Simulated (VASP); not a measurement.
Here is a VASP 6.6.1 calculation.

File INCAR:

```
PREC = Accurate
ENCUT = 520
EDIFF = 1E-6
ISMEAR = -1
SIGMA = 0.05
LREAL = False
LASPH = True
NELM = 150
ALGO = Normal
ISIF = 2
LWAVE = False
LCHARG = False
ISPIN = 2
MAGMOM = 0.6 0.6 0.6 1
LORBIT = 11
LMAXMIX = 4
GGA = PS
NBANDS = 30
```

KPOINTS

```
Automatic mesh
0
Gamma
  10 10 10
```

The input POSCAR:

```
NiIr3
1.0
   -1.9178408913      1.9178408913      3.8759388803
    1.9178408913     -1.9178408913      3.8759388803
    1.9178408913      1.9178408913     -3.8759388803
Ir Ni
3 1
Direct
    0.5000000000      0.5000000000      0.0000000000
    0.2500000000      0.7500000000      0.5000000000
    0.7500000000      0.2500000000      0.5000000000
    0.0000000000      0.0000000000      0.0000000000
```

Potentials or basis: VASP PAW PBE potentials, release 64 (Ir, Ni).

Run with:

```console
$ cat potpaw_PBE.64/Ir/POTCAR potpaw_PBE.64/Ni/POTCAR > POTCAR
$ mpirun -np 1 vasp_std > vasp.out
```

(1) What does it give for the pressure?

(2) Predict the net moment.

Results:

(1) -21.1 GPa.

(2) 0.00 μB per cell.

Caveat: the cell stands under tension; the moments typed at the start vanished in this run; the PAW data sets were made with another functional, which shifts forces and pressure a little.

The PBEsol single point behind this (4 atoms in its input) took 12 min on one MPI rank of Intel Xeon 8481C. The host was shared, so the time is rough.
